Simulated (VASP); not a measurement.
HfC: single point with BLYP

HfC:

```
Hf C
1.0
     0.00000    2.34996    2.34996
     2.34996    0.00000    2.34996
     2.34996    2.34996    0.00000
Hf C
1 1
Direct
  0.50000 0.50000 0.50000
  0.00000 0.00000 0.00000
```

- Program: VASP 6.6.1
- Task: single point
- Functional: BLYP
- Potentials or basis: VASP PAW PBE potentials, release 64 (Hf_pv, C)
- Cutoff: 600 eV
- k mesh: 8 × 8 × 8
- Occupations: gaussian, width 0.05 eV
- Spin: no spin polarisation
- Dipole correction: no
- Further INCAR settings: ALGO = Normal; EDIFF = 1e-06; NBANDS = 14

```
Pressure               : -0.1 GPa
Band gap on the k mesh : zero (bands 7 and 8 overlap by 1.32 eV)
```

Levels at points of the mesh, in eV from the Fermi level:
| k point | band 3 | band 4 | band 5 | band 6 | band 7 | band 8 | band 9 | band 10 | band 11 | band 12 |
| --- | --- | --- | --- | --- | --- | --- | --- | --- | --- | --- |
| (0.00, 0.00, 0.00) | -29.67 | -11.96 | 1.02 | 1.02 | 1.02 | 1.43 | 1.43 | 1.43 | 3.29 | 3.29 |
| (0.50, 0.00, 0.00) | -29.73 | -8.47 | -5.78 | -2.82 | -2.82 | 5.06 | 5.06 | 5.55 | 6.84 | 10.86 |
| (0.50, 0.50, 0.00) | -29.88 | -10.18 | -2.38 | -1.48 | -0.04 | -0.04 | 5.06 | 6.36 | 6.36 | 8.21 |

Wall time 35 s on 1 thread of Intel(R) Xeon(R) Processor (Emerald Rapids), with other jobs on the host, peak memory 0.16 GiB.

Caveat: the PAW data sets were made with another functional, which shifts forces and pressure a little; spin-orbit coupling is left out, which moves the levels of the heavy elements.
